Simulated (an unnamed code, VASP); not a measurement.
**TiAl in VASP and in the unnamed code**

```xyz
2
Lattice="3.0180 0.0000 0.0000 0.0000 3.0180 0.0000 0.0000 0.0000 3.0180" Properties=species:S:1:pos:R:3 pbc="T T T"
Ti    1.5090    1.5090    1.5090
Al    0.0000    0.0000    0.0000
```

Alike in both runs: task single point; functional r2SCAN; k mesh 8 × 8 × 8; no spin polarisation.

|  | VASP | unnamed code |
| --- | --- | --- |
| version | VASP 6.6.1 | unnamed code |
| potentials or method | VASP PAW PBE potentials, release 64 (Ti_sv, Al), cutoff 550 eV | plane waves, PAW |
| occupations | fermi-dirac, width 0.1 eV | fermi-dirac |
| valence electrons in the cell | 15 | 15 |

|  | VASP | unnamed code | unnamed code less VASP |
| --- | --- | --- | --- |
| pressure (GPa) | 24.5 | 24.2 | -0.22 |

VASP's potentials were made for PBE, not for r2SCAN.
